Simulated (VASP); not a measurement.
# Si (Imma) in VASP: relaxation of cell and atoms with LDA

Aim: the relaxation of cell and atoms of Si with LDA.

All numbers are computed with VASP 6.6.1; they aren't measurements. Logs are shortened: lines on timing, memory, paths and dates and some standing lists are left out, and cuts for length are marked.

### 1 The cell of the first run

The typed cell holds 2 atoms: a = 3.489 Å, b = 3.489 Å, c = 3.489 Å, α = 93.33°, β = 101.98°, γ = 137.24°.

This isn't the form of Si at room conditions, which is diamond.

### 2 Relaxation of cell and atoms, LDA, target pressure 14 GPa, at which the enthalpy is minimised

INCAR

```
SYSTEM = Si
  PREC = Accurate
  ENCUT = 500
  EDIFF = 1E-7
  ISMEAR = 0
  SIGMA = 0.05
  LREAL = .FALSE.
  LASPH = .TRUE.
  NELM = 120
  ALGO = Normal
  ISIF = 3
  LWAVE = .FALSE.
  LCHARG = .FALSE.
  GGA = CA
  IBRION = 2
  NSW = 80
  EDIFFG = -0.003
  PSTRESS = 140.0
  GGA_COMPAT = .FALSE.
  NELMIN = 4
```

KPOINTS

```
regular mesh
0
G
  20 20 20
  0 0 0
```

POSCAR

```
Si
1.0
   -2.3942031551      2.1960846066      1.2717642795
    2.3942031551     -2.1960846066      1.2717642795
    2.3942031551      2.1960846066     -1.2717642795
Si
2
Direct
   -0.1102062483     -0.1102062483      0.0000000000
    0.8902062483      0.3902062483      0.5000000000
```

Potentials or basis: VASP PAW LDA potentials, release 64 (Si).

The run is started by

```
> cat potpaw_LDA.64/Si/POTCAR > POTCAR
> mpirun -np 1 vasp_std > vasp.out
```

OUTCAR:

```text
SYSTEM = Si
   PREC = Accurate
   ENCUT = 500
   EDIFF = 1E-7
   ISMEAR = 0
   LREAL = .FALSE.
   LASPH = .TRUE.
   NELM = 120
   ISIF = 3
   GGA = CA
   IBRION = 2
   NSW = 80
   EDIFFG = -0.003
   PSTRESS = 140.0
   NELMIN = 4

 ion  position               nearest neighbor table
   1  0.890  0.890  0.000-   2 2.39   2 2.39   2 2.54   2 2.54   2 2.54   2 2.54
   2  0.890  0.390  0.500-   1 2.39   1 2.39   1 2.54   1 2.54   1 2.54   1 2.54

  LATTYP: Found a body centered orthorhombic cell.
 ALAT       =     2.5435285590
 B/A-ratio  =     1.7268016110
 C/A-ratio  =     1.8825840556

  Lattice vectors:

 A1 = (  -2.3942031551,   2.1960846066,  -1.2717642795)
 A2 = (  -2.3942031551,  -2.1960846066,   1.2717642795)
 A3 = (   2.3942031551,   2.1960846066,   1.2717642795)

Analysis of symmetry for initial positions (statically):
=====================================================================
 Subroutine PRICEL returns:
 Original cell was already a primitive cell.

 Routine SETGRP: Setting up the symmetry group for a
 body centered orthorhombic supercell.

 Subroutine GETGRP returns: Found  8 space group operations
 (whereof  4 operations were pure point group operations)
 out of a pool of  8 trial point group operations.

The static configuration has the point symmetry C_2v.
 The point group associated with its full space group is D_2h.

Analysis of symmetry for dynamics (positions and initial velocities):
=====================================================================
 Subroutine PRICEL returns:
 Original cell was already a primitive cell.

 Routine SETGRP: Setting up the symmetry group for a
 body centered orthorhombic supercell.

 Subroutine GETGRP returns: Found  8 space group operations
 (whereof  4 operations were pure point group operations)
 out of a pool of  8 trial point group operations.

The dynamic configuration has the point symmetry C_2v.
 The point group associated with its full space group is D_2h.

 Subroutine INISYM returns: Found  8 space group operations
 (whereof  4 operations are pure point group operations),
 and found     1 'primitive' translations

----------------------------------------------------------------------------------------

                                     Primitive cell

  volume of cell :      26.7471

  direct lattice vectors                    reciprocal lattice vectors
    -2.394203155  2.196084607  1.271764279     0.000000000  0.227677931  0.393154618
     2.394203155 -2.196084607  1.271764279     0.208837750  0.000000000  0.393154618
     2.394203155  2.196084607 -1.271764279     0.208837750  0.227677931  0.000000000

  length of vectors
     3.488893912  3.488893912  3.488893912     0.454321246  0.445178346  0.308950556

  position of ions in fractional coordinates (direct lattice)
     0.889793752  0.889793752  0.000000000
     0.890206248  0.390206248  0.500000000

  ion indices of the primitive-cell ions
   primitive index   ion index
                 1           1
                 2           2

----------------------------------------------------------------------------------------

 KPOINTS: regular mesh

Automatic generation of k-mesh.
 Grid dimensions read from file:
 generate k-points for:   20   20   20

 Generating k-lattice:

  Cartesian coordinates                     Fractional coordinates (reciprocal lattice)
     0.000000000  0.011383897  0.019657731     0.050000000  0.000000000  0.000000000
     0.010441888  0.000000000  0.019657731    -0.000000000  0.050000000  0.000000000
     0.010441888  0.011383897  0.000000000    -0.000000000  0.000000000  0.050000000

  Length of vectors
     0.022716062  0.022258917  0.015447528

  Shift w.r.t. Gamma in fractional coordinates (k-lattice)
     0.000000000  0.000000000  0.000000000

 Subroutine IBZKPT returns following result:
 ===========================================

 Found   1166 irreducible k-points:

 Following reciprocal coordinates:
            Coordinates               Weight
  0.000000  0.000000  0.000000      1.000000
  0.050000  0.000000  0.000000      4.000000
  0.100000 -0.000000  0.000000      4.000000
  0.150000  0.000000  0.000000      4.000000
  0.200000 -0.000000  0.000000      4.000000
  0.250000 -0.000000  0.000000      4.000000
[... 16 lines left out ...]
 -0.450000  0.050000 -0.000000      8.000000
 -0.400000  0.050000  0.000000      8.000000
 [... further k-points ...]
   k-points           NKPTS =   1166   k-points in BZ     NKDIM =   1166   number of bands    NBANDS=      8
   number of dos      NEDOS =    301   number of ions     NIONS =      2
   total plane-waves  NPLWV =  21952
   dimension x,y,z NGX =    28 NGY =   28 NGZ =   28
   dimension x,y,z NGXF=    56 NGYF=   56 NGZF=   56
   ions per type =               2
   NGX,Y,Z   is equivalent  to a cutoff of  13.34, 13.34, 13.34 a.u.
   NGXF,Y,Z  is equivalent  to a cutoff of  26.68, 26.68, 26.68 a.u.
 SYSTEM =  Si
   PREC   = accura    normal or accurate (medium, high low for compatibility)
   ISTART =      0    job   : 0-new  1-cont  2-samecut
   ICHARG =      2    charge: 1-file 2-atom 10-const
   ISPIN  =      1    spin polarized calculation?
   LNONCOLLINEAR =      F non collinear calculations
   LSORBIT =      F    spin-orbit coupling
   LASPH  =      T    aspherical Exc in radial PAW
   ENCUT  =  500.0 eV  36.75 Ry    6.06 a.u.   6.36  6.36  6.36*2*pi/ulx,y,z
   NELM   =    120;   NELMIN=  4; NELMDL= -5     # of ELM steps
   EDIFF  = 0.1E-06   stopping-criterion for ELM
   LREAL  =      F    real-space projection
   EDIFFG = -.3E-02   stopping-criterion for IOM
   NSW    =     80    number of steps for IOM
   IBRION =      2    ionic relax: 0-MD 1-quasi-New 2-CG
   NFREE  =      1    steps in history (QN), initial steepest desc. (CG)
   ISIF   =      3    stress and relaxation
   ISYM   =      2    0-nonsym 1-usesym 2-fastsym
   POTIM  = 0.5000    time-step for ionic-motion
   TEBEG  =    0.0;   TEEND  =   0.0 temperature during run
   PSTRESS=  140.0 pullay stress
   NELECT =       8.0000    total number of electrons
   NUPDOWN=      -1.0000    fix difference up-down
   EMIN   =  10.00;   EMAX   =-10.00  energy-range for DOS
   EFERMI =   0.00;   METHOD = LEGACY
   ISMEAR =     0;   SIGMA  =   0.05  broadening in eV -4-tet -1-fermi 0-gaus
   EFERMI_NEDOS =   21; number of points for ismear=-14 and -15
   IALGO  =     38    algorithm
   IMIX   =      4    mixing-type and parameters
     AMIX     =   0.40;   BMIX     =  1.00
     AMIX_MAG =   1.60;   BMIX_MAG =  1.00
  volume/ion in A,a.u.               =      13.37        90.25
  Fermi-wavevector in a.u.,A,eV,Ry     =   1.094828  2.068925 16.308604  1.198649
  Thomas-Fermi vector in A             =   2.231140
   LORBIT       =      0    0 simple, 1 ext, 2 COOP (PROOUT), +10 PAW based schemes
   GGA     = CA    functional components
   LHFCALC =     F    Hartree Fock is set to
   AEXX    =    0.0000 exact exchange contribution
   IVDW    =     0    specifies the selected vdW correction
   LEPSILON=     F    determine dielectric tensor
   LRPA    =     F    only Hartree local field effects (RPA)
 conjugate gradient relaxation of ions
 non-spin polarized calculation
 Gauss-broadening in eV      SIGMA  =   0.05
  energy-cutoff  :      500.00
  volume of cell :       26.75
 maximum number of plane-waves:       698
 NGX is ok and might be reduce to    28

--------------------------------------- Ionic step        1  -------------------------------------------

 number of electron       7.9999999 magnetization

 Free energy of the ion-electron system (eV)
  ---------------------------------------------------
  ext. energy  EPLUGINS =         0.00000000
  ---------------------------------------------------
  free energy    TOTEN  =       -11.39174302 eV

  energy without entropy =      -11.39096437  energy(sigma->0) =      -11.39135369

------------------------ aborting loop because EDIFF is reached ----------------------------------------

  FORCE on cell =-STRESS in cart. coord.  units (eV):
  Direction    XX          YY          ZZ          XY          YZ          ZX
  --------------------------------------------------------------------------------------
  -------------------------------------------------------------------------------------
  Total        2.0314212      2.0238891      2.0217431      0.0000000      0.0000000      0.0000000
  in kB      121.6841147    121.2329317    121.1043860      0.0000000      0.0000000      0.0000000
  external PRESSURE =     -18.6595225 kB  Pullay stress =     140.0000000 kB

 VOLUME and BASIS-vectors are now :
 -----------------------------------------------------------------------------
  energy-cutoff  :      500.00
  volume of cell :       26.75
      direct lattice vectors                 reciprocal lattice vectors
    -2.394203155  2.196084607  1.271764279     0.000000000  0.227677931  0.393154618
     2.394203155 -2.196084607  1.271764279     0.208837750  0.000000000  0.393154618
     2.394203155  2.196084607 -1.271764279     0.208837750  0.227677931  0.000000000
[... 198 lines left out ...]
  FREE ENERGIE OF THE ION-ELECTRON SYSTEM (eV)
  ---------------------------------------------------
  free  energy   TOTEN  =       -11.3677325398 eV

  energy  without entropy=      -11.3669578575  energy(sigma->0) =      -11.36734520

  enthalpy is  TOTEN    =        -9.0562524311 eV   P V=        2.3114801087

--------------------------------------- Ionic step        7  -------------------------------------------

 number of electron       7.9999999 magnetization

 Free energy of the ion-electron system (eV)
  ---------------------------------------------------
  ext. energy  EPLUGINS =         0.00000000
  ---------------------------------------------------
  free energy    TOTEN  =       -11.36853523 eV

  energy without entropy =      -11.36776069  energy(sigma->0) =      -11.36814796

 E-fermi :  11.0681     XC(G=0): -11.5680

 val. band max:       11.0643519000   @ k =  -0.2500   0.4500   0.1000
 cond. band min:      11.0706569818   @ k =  -0.4000  -0.3500   0.0500
 fundamental gap:      0.0063050818
 Fermi energy:        11.0680968935

 k-point     1 :       0.0000    0.0000    0.0000
  band No.  band energies     occupation
      1      -3.9788      2.00000
      2       7.8712      2.00000
      3       8.8265      2.00000
      4       9.5123      2.00000
      5      12.1244      0.00000
      6      18.6289      0.00000
      7      19.6622      0.00000
      8      20.7075      0.00000

 k-point     2 :       0.0500    0.0000    0.0000
  band No.  band energies     occupation
      1      -3.9036      2.00000
      2       7.6774      2.00000
      3       8.7389      2.00000
      4       9.8353      2.00000
      5      12.3447      0.00000
      6      18.4262      0.00000
      7      19.7245      0.00000
      8      19.9611      0.00000
[... 221 lines left out ...]
 k-point    23 :      -0.4500    0.0500   -0.0000
  band No.  band energies     occupation
      1       1.0925      2.00000
      2       6.1455      2.00000
      3       6.7798      2.00000
      4       8.3671      2.00000
      5      10.7347      2.00000
      6      13.2257      0.00000
      7      16.3532      0.00000
      8      18.4530      0.00000

 k-point    24 :      -0.4000    0.0500    0.0000
  band No.  band energies     occupation
      1      -0.0409      2.00000
      2       6.4258      2.00000
      3       7.8639      2.00000
      4       8.1434      2.00000
      5      11.6057      0.00000
      6      14.0607      0.00000
      7      16.6340      0.00000
      8      17.9176      0.00000

 [... further k-points ...]

------------------------ aborting loop because EDIFF is reached ----------------------------------------

  FORCE on cell =-STRESS in cart. coord.  units (eV):
  Direction    XX          YY          ZZ          XY          YZ          ZX
  --------------------------------------------------------------------------------------
  -------------------------------------------------------------------------------------
  Total        2.3076098      2.3083193      2.3078409      0.0000000      0.0000000      0.0000000
  in kB      139.7170808    139.7600415    139.7310741      0.0000000      0.0000000      0.0000000
  external PRESSURE =      -0.2639345 kB  Pullay stress =     140.0000000 kB

 VOLUME and BASIS-vectors are now :
 -----------------------------------------------------------------------------
  energy-cutoff  :      500.00
  volume of cell :       26.46
      direct lattice vectors                 reciprocal lattice vectors
    -2.386877782  2.187820247  1.266839618     0.000000000  0.228537971  0.394682952
     2.386877782 -2.187820247  1.266839618     0.209478677  0.000000000  0.394682952
     2.386877782  2.187820247 -1.266839618     0.209478677  0.228537971  0.000000000

 POSITION                                       TOTAL-FORCE (eV/Angst)
 -----------------------------------------------------------------------------------
      2.38688      2.18782      0.98764         0.000000     -0.000000      0.000321
      0.00000      2.18782      0.98863        -0.000000      0.000000     -0.000321
 -----------------------------------------------------------------------------------
    total drift:                                0.000000      0.000000     -0.000006

  FREE ENERGIE OF THE ION-ELECTRON SYSTEM (eV)
  ---------------------------------------------------
  free  energy   TOTEN  =       -11.3685352305 eV

  energy  without entropy=      -11.3677606864  energy(sigma->0) =      -11.36814796

  enthalpy is  TOTEN    =        -9.0562526893 eV   P V=        2.3122825412

 reached required accuracy - stopping structural energy minimisation
```

Run time: 14 min. Hardware: 1 thread of Oxide Virtual Turin-like, shared host; peak memory 0.26 GiB.

Results:

```yaml
Free_energy: -11.3685 eV
Relaxed_volume: 13.23 Å³/atom
Relaxed_cell: a = 3.477 Å, b = 3.477 Å, c = 3.477 Å, α = 93.29°, β = 102.01°, γ = 137.26°
Space_group_after_relaxing_to_0.1_Å: P6/mmm (No. 191)
Energy_change_on_relaxing_the_run_minimises_the_enthalpy: +11.6 meV/atom
Ionic_steps: 7
Pressure_after_relaxing: 14.0 GPa
Band_gap_on_the_k_mesh: zero (bands 4 and 5 overlap by 8.20 eV)
```

The path:
| step | energy change (eV) | largest force (eV/Å) | pressure (GPa) | volume (Å³) |
| --- | --- | --- | --- | --- |
| 1 | 0.0000 | 0.0003 | 12.13 | 26.75 |
| 2 | 0.0526 | 0.0004 | 16.14 | 26.15 |
| 3 | 0.0234 | 0.0003 | 14.00 | 26.46 |
| 4 | 0.0239 | 0.0003 | 14.03 | 26.45 |
| 5 | 0.0241 | 0.0003 | 14.03 | 26.45 |
| 6 | 0.0240 | 0.0003 | 14.03 | 26.45 |
| 7 | 0.0232 | 0.0003 | 13.97 | 26.46 |

Final structure:
```
CELL_PARAMETERS angstrom
-2.38688 2.18782 1.26684
2.38688 -2.18782 1.26684
2.38688 2.18782 -1.26684
ATOMIC_POSITIONS crystal
Si 0.88980 0.88981 0.00000
Si 0.89019 0.39020 0.50000
```

Levels at points of the mesh, in eV from the Fermi level:
```
           k point  band 2  band 3  band 4  band 5  band 6  band 7
(0.00, 0.00, 0.00)   -3.20   -2.24   -1.56    1.06    7.56    8.59
(0.50, 0.00, 0.00)   -7.46   -3.21   -2.28   -1.61    1.04    5.66
(0.00, 0.50, 0.00)   -8.00   -1.33   -1.33   -0.75   -0.74    4.81
(0.50, 0.50, 0.00)  -11.63   -0.04   -0.04    3.34    3.34    8.43
(0.50, 0.50, 0.50)   -7.91   -7.85   -7.44    5.57    6.60   14.11
```

Caveat: the cell is relaxed towards a set pressure, so the run minimises the enthalpy, not the energy.
